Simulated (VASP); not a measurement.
Ti2C: single point with r2SCAN

Crystal: Ti2C.

```
Ti C
1.0
     1.54070    0.88952    4.81377
    -1.54070    0.88952    4.81377
     0.00000   -1.77905    4.81377
Ti C
2 1
Direct
  0.24550 0.24550 0.24550
  0.75450 0.75450 0.75450
  0.50000 0.50000 0.50000
```

```
Program                : VASP 6.6.1
Task                   : single point
Functional             : r2SCAN
Potentials or basis    : VASP PAW PBE potentials, release 64 (Ti_sv, C_h)
Cutoff                 : 1430 eV
k mesh                 : 6 × 6 × 6, shifted
Occupations            : gaussian, width 0.1 eV
Spin                   : no spin polarisation
Dipole correction      : no
Further INCAR settings : ALGO = Normal; EDIFF = 1e-06; NBANDS = 21
```

| Quantity | Value |
| --- | --- |
| Pressure | 0.4 GPa |
| Largest force | 0.010 eV/Å |
| Band gap on the k mesh | zero (bands 14 and 15 overlap by 0.94 eV) |

Forces in eV/Å, atoms in the order of the input:
```
Ti   0.000  0.000  0.010
Ti   0.000  0.000 -0.010
C    0.000  0.000  0.000
```

Stress tensor (GPa, compression positive):
```
0.03 0.00 0.00
0.00 0.03 0.00
0.00 0.00 0.99
```

Levels at points of the mesh, in eV from the Fermi level:
```tsv
k point	band 10	band 11	band 12	band 13	band 14	band 15	band 16	band 17	band 18	band 19
(0.08, 0.08, 0.08)	-5.25	-2.80	-2.80	-2.35	0.57	0.57	1.07	1.94	1.94	3.08
```

Run time: 53 min on 1 thread of AMD EPYC 7571, with other jobs on the host, peak memory 0.67 GiB.

Caveat: the k points lie up to 0.40 Å⁻¹ apart, too coarse for converged energies and pressures of a metal; the PAW data sets were made with another functional, which shifts forces and pressure a little.
